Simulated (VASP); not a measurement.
Input of a VASP 6.6.1 run:

The input INCAR:

```
  PREC = Accurate
  ENCUT = 600
  EDIFF = 1E-6
  ISMEAR = 0
  SIGMA = 0.01
  LREAL = False
  LASPH = True
  NELM = 120
  ALGO = Normal
  ISIF = 2
  LWAVE = False
  LCHARG = False
  GGA = PE
  NBANDS = 11
  GGA_COMPAT = False
```

Contents of KPOINTS:

```
Automatic mesh
0
Gamma
  4 4 4
```

The input POSCAR:

```
MgSe
1.0
   -0.0239500000      2.7432000000      2.7756300000
    2.7058000000      0.0289900000      2.7227000000
    2.7549200000      2.7393800000     -0.0201300000
Mg Se
1 1
Direct
    0.0588839966      0.9876418091      0.9629445655
    0.4749600000      0.5409400000      0.4597600000
```

Potentials or basis: VASP PAW PBE potentials, release 64 (Mg, Se).

The run is started by

```sh
$ cat potpaw_PBE.64/Mg/POTCAR potpaw_PBE.64/Se/POTCAR > POTCAR
$ mpirun -np 1 vasp_std > vasp.out
```

**Question.** Estimate the largest force.

**Answer.** 0.791 eV/Å.

**Question.** What does it give for the band gap on the k mesh?

**Answer.** 1.62 eV (least direct gap 2.32 eV).

**Question.** Estimate the pressure.

**Answer.** 3.2 GPa.

Forces in eV/Å, atoms in the order of the input:
```
Mg   0.269 -0.732 -0.131
Se  -0.269  0.732  0.131
```

Caveat: the k points lie up to 0.50 Å⁻¹ apart. Expect the measured gap to be larger: semilocal functionals such as PBE lack the derivative discontinuity.

The PBE single point behind this (2 atoms in its input) took 25 s on one MPI rank of Intel Xeon 8259CL. The host was shared, so the time is rough.
